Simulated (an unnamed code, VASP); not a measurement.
MgBeTe3: VASP beside the unnamed code

```
Mg Be Te
1.0
     3.97385   -4.55751   -0.00301
     3.97385    4.55751   -0.00301
    -1.38084    0.00000    4.75517
Mg Be Te
1 1 3
Direct
  0.48599 0.48599 0.46182
  0.97854 0.97854 0.18250
  0.36239 0.99976 0.37196
  0.67026 0.67026 0.04763
  0.99976 0.36239 0.37196
```

Change from the starting cell: species swapped into the TlAgBr3 type (Cm, No. 8).

Alike in both runs: functional PBE; k mesh 6 × 6 × 8; occupations gaussian, width 0.02 eV; no spin polarisation.

The unnamed code relaxed the structure, and its values are those at the end. VASP's run is a single point on that final structure, the one shown.

|  | VASP | unnamed code |
| --- | --- | --- |
| version | VASP 6.6.1 | unnamed code |
| potentials or method | VASP PAW PBE potentials, release 64 (Mg, Be, Te) | scalar-relativistic, plane waves, PAW |
| plane-wave cutoff (eV) | 520 | 420 |
| valence electrons in the cell | 22 | 60 |

VASP gave:

- gap on the k mesh at the Fermi level (eV): 0.35
- least direct gap on the mesh (eV): 0.35
- pressure (GPa): 0.0
- rms of the force components (eV/Å): 0.010

**Question.** What did the unnamed code give for the same quantities?

**Answer.** gap on the k mesh at the Fermi level (eV): 0.35; least direct gap on the mesh (eV): 0.35; pressure (GPa): 0.0; rms of the force components (eV/Å): 0.005.

The functional is the same, so the differences come from potentials, cutoffs and numerics. VASP's potentials hold 22 valence electrons a cell and the unnamed code's 60, so a difference there can come from the potentials and not from the codes.

Spin-orbit coupling is off throughout.

How long it took:

|  | VASP | unnamed code |
| --- | --- | --- |
| wall time | not given | 199 s |
| run on | 1 core | 1 thread |
| processor | AMD EPYC 9R45 (Zen 5) | Intel Xeon Platinum 8259CL (Skylake/Cascade Lake) |
| launch command | `mpirun -np 1 vasp_std > vasp.out` | `dft run input.yaml --threads 1 --pin off --max-ram 2560MiB --backend cpu --events-out ev --progress --plain --runs-dir out` |

Each run was timed once on a shared host, so it is rough. The unnamed code's time covers its whole relaxation, of 4 steps. The unnamed code was a development build. These times show the scale of the cost.
